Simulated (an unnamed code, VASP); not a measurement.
**Two plane-wave programs on TaSi2**

```
Ta Si
1.0
     4.78000    0.00000    0.00000
    -2.39000    4.13960    0.00000
     0.00000    0.00000    6.56400
Ta Si
3 6
Cartesian
  -1.1950 2.0698 1.0940
  1.1950 2.0698 5.4700
  2.3900 0.0000 3.2820
  1.1949 0.6899 1.0940
  -1.1951 3.4497 5.4700
  2.3900 2.7599 3.2820
  1.1951 3.4497 1.0940
  3.5851 0.6899 5.4700
  0.0000 1.3797 3.2820
```

Alike in both runs: functional PBEsol; k mesh 7 × 7 × 4; occupations fermi-dirac, width 0.05 eV; no spin polarisation; Hubbard terms Ta d U = 2.0 eV.

```csv
,VASP,unnamed code
version,VASP 6.6.1,unnamed code
potentials or method,"VASP PAW PBE potentials, release 64 (Ta_pv, Si)",unnamed-code PAW
plane-wave cutoff (eV),520,420
valence electrons in the cell,57,63
task,single point,projected density of states
```

VASP gave:

* gap on the k mesh at the Fermi level (eV): none
* pressure (GPa): 1.8
* traceless stress, the component that is largest in VASP (GPa): 2.03
* rms of the force components (eV/Å): 0.381

Problem. Estimate the unnamed code's values.

Solution. gap on the k mesh at the Fermi level (eV): none; pressure (GPa): -0.7; traceless stress, the component that is largest in VASP (GPa): 1.67; rms of the force components (eV/Å): 0.362.

VASP's potentials were made for PBE, not for PBEsol. The programs project onto different local orbitals, so the same U acts differently, and such runs can settle in different states. Atom by atom the forces differ by 0.019 eV/Å (rms over components). A gap of «none» marks a metal or a gap that the smearing closes. VASP's potentials hold 57 valence electrons a cell and the unnamed code's 63, so a difference there can come from the potentials and not from the codes.

Neither program's run includes spin-orbit coupling.

Cost of the runs:

- unnamed code: 19 s of wall time on 4 threads of an Arm Neoverse V1, started by `dft run input.yaml --threads 4 --pin off --max-ram 11264MiB --backend cpu --events-out ev --progress --plain --runs-dir out`.

Each time is that of a single run on a host shared with other jobs, which can slow it. A run may also have computed things that aren't shown. The unnamed code was a development build. These times show the scale of the cost.
